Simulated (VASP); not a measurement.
Wanted: the native input for a VASP 6.6.1 run.

| Property | Result |
| --- | --- |
| Task | single point |
| Functional | LDA |
| Potentials or basis | VASP PAW LDA potentials, release 64 (Co, Si) |
| Cutoff | 520 eV |
| k mesh | 8 × 8 × 8 |
| Occupations | gaussian, width 0.1 eV |
| Spin | no spin polarisation |
| Dipole correction | no |
| Further INCAR settings | ALGO = Normal; EDIFF = 1e-06; NBANDS = 36 |

The structure of CoSi lies in POSCAR:

```
CoSi
1.0
    4.3503180116      0.0000000000      0.0000000000
    0.0000000000      4.3503180116      0.0000000000
    0.0000000000      0.0000000000      4.3503180116
Co Si
4 4
Direct
    0.1456880631      0.1456880631      0.1456880631
    0.3543119369      0.8543119369      0.6456880631
    0.6456880631      0.3543119369      0.8543119369
    0.8543119369      0.6456880631      0.3543119369
    0.8430817314      0.8430817314      0.8430817314
    0.6569182686      0.1569182686      0.3430817314
    0.3430817314      0.6569182686      0.1569182686
    0.1569182686      0.3430817314      0.6569182686
```

One way to write it, as run:

INCAR

```
  PREC = Accurate
  ENCUT = 520
  EDIFF = 1E-6
  ISMEAR = 0
  SIGMA = 0.1
  LREAL = False
  LASPH = True
  NELM = 80
  ALGO = Normal
  ISIF = 2
  LWAVE = False
  LCHARG = False
  NBANDS = 36
```

KPOINTS

```
regular mesh
0
Gamma
  8 8 8
```

Potentials or basis: VASP PAW LDA potentials, release 64 (Co, Si).

Launch:

```bash
$ cat potpaw_LDA.64/Co/POTCAR potpaw_LDA.64/Si/POTCAR > POTCAR
$ mpirun -np 1 vasp_std > vasp.out
```

Results of the run:

* Pressure: 0.4 GPa
* Largest force: 0.009 eV/Å
* Band gap on the k mesh: zero (bands 26 and 27 overlap by 0.24 eV)

Caveat: the run has no spin polarisation.

It took 66 s on 1 thread of Intel(R) Xeon(R) Platinum 8488C (Sapphire Rapids), with other jobs on the host, peak memory 0.22 GiB.
